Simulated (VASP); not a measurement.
A run of VASP 6.6.1:

Contents of POSCAR:

```
MgZn3Te4
1.0
    6.2645666000      0.0000000000      0.0000000000
    0.0000000000      6.2645666000      0.0000000000
    0.0000000000      0.0000000000      6.2645666000
Mg Zn Te
1 3 4
Direct
    0.0000000000      0.0000000000      0.0000000000
    0.0000000000      0.5000000000      0.5000000000
    0.5000000000      0.0000000000      0.5000000000
    0.5000000000      0.5000000000      0.0000000000
    0.2567380000      0.2567380000      0.7432620000
    0.2567380000      0.7432620000      0.2567380000
    0.7432620000      0.2567380000      0.2567380000
    0.7432620000      0.7432620000      0.7432620000
```

INCAR.step1

```
PREC = Accurate ; ENCUT = 660
ISMEAR = 0 ; SIGMA = 0.02
LREAL = False ; LASPH = True
NELM = 120 ; NBANDS = 41
GGA = PE ; ALGO = Normal
EDIFF = 1E-5 ; LWAVE = True
LCHARG = False ; GGA_COMPAT = False
```

INCAR.step2

```
PREC = Accurate ; ENCUT = 660
EDIFF = 1E-6 ; ISMEAR = 0
SIGMA = 0.02 ; LREAL = False
LASPH = True ; NELM = 120
ALGO = Normal ; ISIF = 2
LWAVE = False ; LCHARG = False
METAGGA = R2SCAN ; LMIXTAU = True
NBANDS = 41 ; ISTART = 1
GGA_COMPAT = False
```

File KPOINTS:

```
Automatic mesh
0
Gamma
  6 6 6
```

Potentials or basis: VASP PAW PBE potentials, release 64 (Mg, Zn, Te).

Run with:

```bash
$ cat potpaw_PBE.64/Mg/POTCAR potpaw_PBE.64/Zn/POTCAR potpaw_PBE.64/Te/POTCAR > POTCAR
$ cp INCAR.step1 INCAR
$ mpirun -np 1 vasp_std > vasp.out
$ cp INCAR.step2 INCAR
$ mpirun -np 1 vasp_std > vasp.out
```

Hardware: 1 thread of Oxide Virtual Turin-like Processor (shared host).

Question: How long does it take, and how much memory?

Answer: It took 23 min on 1 thread of Oxide Virtual Turin-like Processor, with other jobs on the host, peak memory 0.55 GiB. Counts: k points 20.
